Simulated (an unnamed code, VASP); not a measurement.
MnO: VASP beside the unnamed code

File INCAR:

```
PREC     = Accurate       # precision mode
ENCUT    = 520            # plane-wave cutoff, eV
EDIFF    = 1E-7           # SCF threshold, eV
ISMEAR   = 0              # smearing method
SIGMA    = 0.15           # smearing width, eV
LREAL    = False          # projectors in reciprocal space
LASPH    = True           # aspherical terms in the spheres
NELM     = 150            # most SCF steps
ALGO     = Normal         # electronic algorithm
ISIF     = 2              # what is computed and relaxed
LWAVE    = False          # write WAVECAR
LCHARG   = True           # write CHGCAR
ISPIN    = 2              # spin polarisation
MAGMOM   = 4.46 0.26      # initial moments
LORBIT   = 11             # projections on sites
LMAXMIX  = 4              # l up to which the mixer works
GGA      = PE             # functional
LELF     = True           # ELF
LVHAR    = True         
NBANDS   = 20             # bands
```

The input KPOINTS:

```
regular mesh
0
Gamma
  20 20 20
```

File POSCAR:

```
MnO
1.0
    0.0000000000      2.2846242318      2.1018542933
    2.2846242318      0.0000000000      2.1018542933
    2.2846242318      2.2846242318      0.0000000000
Mn O
1 1
Direct
    0.0000000000      0.0000000000      0.0000000000
    0.5000000000      0.5000000000      0.5000000000
```

Input for the unnamed code:

```yaml
crystal:
  lattice:
    - [0.0, 2.2846242318, 2.1018542933]
    - [2.2846242318, 0.0, 2.1018542933]
    - [2.2846242318, 2.2846242318, 0.0]
  atoms:
    - { symbol: Mn, position: [0.0, 0.0, 0.0], spin: 4.46 }
    - { symbol: O, position: [0.5, 0.5, 0.5], spin: 0.26 }
basis:
  ecutwfc: 420
kpoints:
  mp_grid: { grid: [20, 20, 20] }
hamiltonian:
  xc: pbe
scf:
  occupations: { method: gaussian, width: 0.15 }
output:
  forces: true
  stress: true
  eigenvalues: true
  populations: true
magnetization:
  spin_polarized: true
```

Alike in both runs: task single point; functional PBE; k mesh 20 × 20 × 20; occupations gaussian, width 0.15 eV; collinear spin.

|  | VASP | unnamed code |
| --- | --- | --- |
| version | VASP 6.6.1 | unnamed code |
| potentials or method | VASP PAW PBE potentials, release 64 (Mn_pv, O) | scalar-relativistic, plane waves, PAW |
| plane-wave cutoff (eV) | 520 | 420 |
| valence electrons in the cell | 19 | 21 |

VASP gave:

| Property | Result |
| --- | --- |
| gap on the k mesh at the Fermi level (eV) | none |
| pressure (GPa) | 0.8 |
| traceless stress, the component that is largest in VASP (GPa) | 2.77 |
| net moment per atom (μB) | 2.36 |
| size of the moment on the site where the two differ most (μB) | 4.28 |

**Question.** Which values does the unnamed code return?

**Answer.** gap on the k mesh at the Fermi level (eV): none; pressure (GPa): 0.6; traceless stress, the component that is largest in VASP (GPa): 2.40; net moment per atom (μB): 2.36; size of the moment on the site where the two differ most (μB): 3.90.

Site moments also hang on the region over which each program counts them. A gap of «none» marks a metal or a gap that the smearing closes. The functional is the same, so the differences come from potentials, cutoffs and numerics. VASP's potentials hold 19 valence electrons a cell and the unnamed code's 21, so a difference there can come from the potentials and not from the codes.

How long it took:

- unnamed code: 42 s of wall time on 1 thread of an Arm Neoverse V1, started by `dft run input.yaml --threads 1 --pin off --max-ram 2560MiB --backend cpu --events-out ev --progress --plain --runs-dir out`.

Each run was timed once on a shared host, so it is rough. A run may also have computed things that aren't shown. The unnamed code was a development build.
